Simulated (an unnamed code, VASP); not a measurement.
**One calculation of Si3Ge2, two programs**

File INCAR:

```
SYSTEM = Si3Ge2
PREC     = Accurate       ! precision mode
ENCUT    = 600            ! plane-wave cutoff, eV
EDIFF    = 1E-7           ! SCF threshold, eV
ISMEAR   = 0              ! smearing method
SIGMA    = 0.1            ! smearing width, eV
LREAL    = .FALSE.        ! projectors in reciprocal space
LASPH    = .TRUE.         ! aspherical terms in the spheres
NELM     = 80             ! most SCF steps
ALGO     = Normal         ! electronic algorithm
ISIF     = 3              ! what is computed and relaxed
LWAVE    = .FALSE.        ! write WAVECAR
LCHARG   = .FALSE.        ! write CHGCAR
GGA      = PE             ! functional
IBRION   = 2              ! ionic algorithm
NSW      = 90             ! ionic steps
EDIFFG   = -0.04          ! ionic threshold
```

KPOINTS

```
Automatic mesh
0
G
  4 4 4
  0 0 0
```

The input POSCAR:

```
Si3Ge2
1.0
    4.6963002300      0.0000000000      0.0000000000
    0.0000000000      4.6963002300      0.0000000000
    0.0000000000      0.0000000000      4.2511778400
Si Ge
3 2
Direct
    0.5000000000      0.5000000000      0.0000000000
    0.0000000000      0.5000000000      0.5000000000
    0.5000000000      0.0000000000      0.5000000000
    0.0000000000      0.0000000000      0.0000000000
    0.0000000000      0.0000000000      0.5000000000
```

Input for the unnamed code:

```yaml
crystal:
  lattice:
    - [4.69630023, 0.0, 0.0]
    - [0.0, 4.69630023, 0.0]
    - [0.0, 0.0, 4.25117784]
  atoms:
    - { symbol: Si, position: [0.5, 0.5, 0.0] }
    - { symbol: Si, position: [0.0, 0.5, 0.5] }
    - { symbol: Si, position: [0.5, 0.0, 0.5] }
    - { symbol: Ge, position: [0.0, 0.0, 0.0] }
    - { symbol: Ge, position: [0.0, 0.0, 0.5] }
basis:
  ecutwfc: 420
kpoints:
  mp_grid: { grid: [4, 4, 4] }
hamiltonian:
  xc: pbe
scf:
  occupations: { method: gaussian, width: 0.1 }
  lower_state_search: "off"
output:
  forces: true
  stress: true
  eigenvalues: true
relax:
  adjacent_minimum: "off"
  f_tol: 0.04
  max_steps: 70
  cell: { stress_tol: 0.4 }
```

Alike in both runs: task relaxation of cell and atoms; functional PBE; k mesh 4 × 4 × 4; occupations gaussian, width 0.1 eV; no spin polarisation.

|  | VASP | unnamed code |
| --- | --- | --- |
| version | VASP 6.6.1 | unnamed code |
| potentials or method | VASP PAW PBE potentials, release 64 (Si, Ge_d), cutoff 600 eV | scalar-relativistic, plane waves, PAW |
| valence electrons in the cell | 40 | 40 |

|  | VASP | unnamed code | unnamed code less VASP |
| --- | --- | --- | --- |
| gap on the k mesh at the Fermi level, each at its own relaxed structure (eV) | none | none | - |
| relaxed volume (Å³/atom) | 22.38 | 22.31 | -0.068 |
| relaxed cell length with the largest relative difference (Å) | 4.876 | 4.869 | -0.0070 |

A gap of «none» marks a metal or a gap that the smearing closes.

The k mesh is coarse, so the values compare programs but aren't converged. Noted on VASP's run: the volume moved by over 15 %.

How long it took:

- unnamed code: 19 s of wall time on 1 thread of an Intel Xeon Platinum 8259CL (Skylake/Cascade Lake), started by `dft run input.yaml --threads 1 --pin off --max-ram 2048MiB --backend cpu --events-out ev --progress --plain --runs-dir out`.

Each run was timed once on a host shared with other jobs, which can slow it. The unnamed code's time covers its whole relaxation, of 6 steps. The unnamed code was a development build. These times show the scale of the cost.
